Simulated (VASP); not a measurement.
Input of a VASP 6.6.1 run:

Contents of INCAR:

```
ALGO = Normal
EDIFF = 1E-6
ENCUT = 520
GGA = PE
ISIF = 2
ISMEAR = 0
LASPH = T
LCHARG = F
LREAL = F
LWAVE = F
NBANDS = 29
NELM = 80
PREC = Accurate
SIGMA = 0.1
```

File KPOINTS:

```
k-points
0
Gamma
  6 4 4
```

File POSCAR:

```
MgCdO
1.0
    2.8887783193     -0.0271920286     -0.0092047054
    0.0540951728      5.5892967099     -0.0456330138
    1.4145818073      0.0401812936      6.0063874449
Mg Cd O
2 2 2
Direct
    0.0833601827      0.9999581108      0.4166081119
    0.0833072225      0.4999563791      0.4167129667
    0.8165031474      0.2500936085     -0.0548567399
    0.3501655603      0.7500619589      0.8882054124
    0.6018118631      0.2499886735      0.3792032682
    0.5648520242      0.7499412690      0.4541269807
```

Potentials or basis: VASP PAW PBE potentials, release 64 (Mg, Cd, O).

Command:

```console
$ cat potpaw_PBE.64/Mg/POTCAR potpaw_PBE.64/Cd/POTCAR potpaw_PBE.64/O/POTCAR > POTCAR
$ mpirun -np 1 vasp_std > vasp.out
```

Question: Estimate the band gap on the k mesh.

Answer: Zero (band 20 reaches 4.33 eV, above the bottom of band 21 at 1.80 eV).

Question: Predict the largest force.

Answer: 0.022 eV/Å.

Stress tensor (GPa, compression positive):
```
-0.06 -0.01  0.00
-0.01  0.05 -0.01
 0.00 -0.01  0.03
```

Caveat: the k points lie up to 0.37 Å⁻¹ apart.

Time and hardware: the PBE single point behind this (6 atoms in its input) took 69 s (wall time) on one MPI rank of Intel Xeon 6975P-C (Granite Rapids). The host was shared with other jobs.
